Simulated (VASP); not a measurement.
Wanted: the native input for a VASP 6.6.1 run.

| Property | Result |
| --- | --- |
| Task | single point |
| Functional | PBE |
| Potentials or basis | VASP PAW PBE potentials, release 64 (Ra_sv, N, H) |
| Cutoff | 520 eV |
| k mesh | 1 × 1 × 1 |
| Occupations | gaussian, width 0.01 eV |
| Spin | no spin polarisation |
| Dipole correction | no |
| Further INCAR settings | ALGO = Normal; EDIFF = 1e-06; NBANDS = 21; NELMDL = -8 |

The structure of RaN2H4 lies in POSCAR:

```
RaH4N2
1.0
    9.2400000000      0.0000000000      0.0000000000
    0.0000000000     11.5500000000      0.0000000000
    0.0000000000      0.0000000000     15.0200000000
Ra N H
1 2 4
Direct
    0.4963322500      0.6104666700      0.4999474000
    0.5071471900      0.4788874500      0.6328715000
    0.4914664500      0.4790077900      0.3669081200
    0.5132824700      0.4964900400      0.7001185100
    0.5082868000      0.3896103900      0.6306897500
    0.4927586600      0.3897368000      0.3690905500
    0.4870129900      0.4964917700      0.2996005300
```

One way to write it, as run:

INCAR

```
PREC = Accurate
ENCUT = 520
EDIFF = 1E-6
ISMEAR = 0
SIGMA = 0.01
LREAL = F
LASPH = T
NELM = 120
ALGO = Normal
ISIF = 2
LWAVE = F
LCHARG = F
GGA = PE
NBANDS = 21
GGA_COMPAT = F
NELMDL = -8
```

KPOINTS

```
Automatic mesh
0
Gamma
  1 1 1
```

Potentials or basis: VASP PAW PBE potentials, release 64 (Ra_sv, N, H).

Run with:

```console
$ cat potpaw_PBE.64/Ra_sv/POTCAR potpaw_PBE.64/N/POTCAR potpaw_PBE.64/H/POTCAR > POTCAR
$ mpirun -np 1 vasp_gam > vasp.out
```

It gave:

The largest force is 0.444 eV/Å. The gap between the frontier levels is 1.94 eV.

Caveat: spin-orbit coupling is left out, which moves the levels of the heavy elements.

Wall time 6.6 min on 1 thread of Intel Xeon 8259CL (shared host), peak memory 1.2 GiB.
